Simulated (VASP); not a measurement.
Here is a VASP 6.6.1 calculation.

The input INCAR:

```
SYSTEM = Al3BiO3
PREC = Accurate
ENCUT = 600
EDIFF = 1E-6
ISMEAR = 0
SIGMA = 0.15
LREAL = .FALSE.
LASPH = .TRUE.
NELM = 120
ALGO = Normal
ISIF = 2
LWAVE = .FALSE.
LCHARG = .TRUE.
GGA = PE
LELF = .TRUE.
LVHAR = .TRUE.
NBANDS = 30
GGA_COMPAT = .FALSE.
```

File KPOINTS:

```
regular mesh
0
G
  3 3 2
  0 0 0
```

Contents of POSCAR:

```
Al3BiO3
1.0
    5.7381460886     -0.0000000035      0.0000000000
   -2.8690730413      4.9693802851      0.0000000000
    0.0000000000      0.0000000000      3.8402026583
Al Bi O
3 1 3
Direct
    0.5000000000      0.0000000000      0.0000000000
    0.0000000000      0.5000000000      0.0000000000
    0.5000000000      0.5000000000      0.0000000000
    0.0000000000      0.0000000000      0.0000000000
    0.3333333333      0.6666666667      0.5000000000
    0.6666666667      0.3333333333      0.5000000000
    0.0000000000      0.0000000000      0.5000000000
```

Potentials or basis: VASP PAW PBE potentials, release 64 (Al, Bi_d, O).

Run with:

```console
$ cat potpaw_PBE.64/Al/POTCAR potpaw_PBE.64/Bi_d/POTCAR potpaw_PBE.64/O/POTCAR > POTCAR
$ mpirun -np 1 vasp_std > vasp.out
```

**Question.** What does it give for the pressure?

**Answer.** 0.1 GPa.

**Question.** What does it give for the band gap on the k mesh?

**Answer.** Zero (bands 21 and 22 overlap by 2.39 eV).

Stress tensor (GPa, compression positive):
```
-0.03  0.00  0.00
 0.00 -0.03  0.00
 0.00  0.00  0.23
```

Caveat: the k points lie up to 0.82 Å⁻¹ apart, too coarse for converged energies and pressures of a metal; spin-orbit coupling is left out, which moves the levels of the heavy elements.

Cost: the PBE single point behind this (7 atoms in its input) needed 40 s of wall time on one MPI rank of Intel Xeon 8481C. The host was shared, so the time is rough.
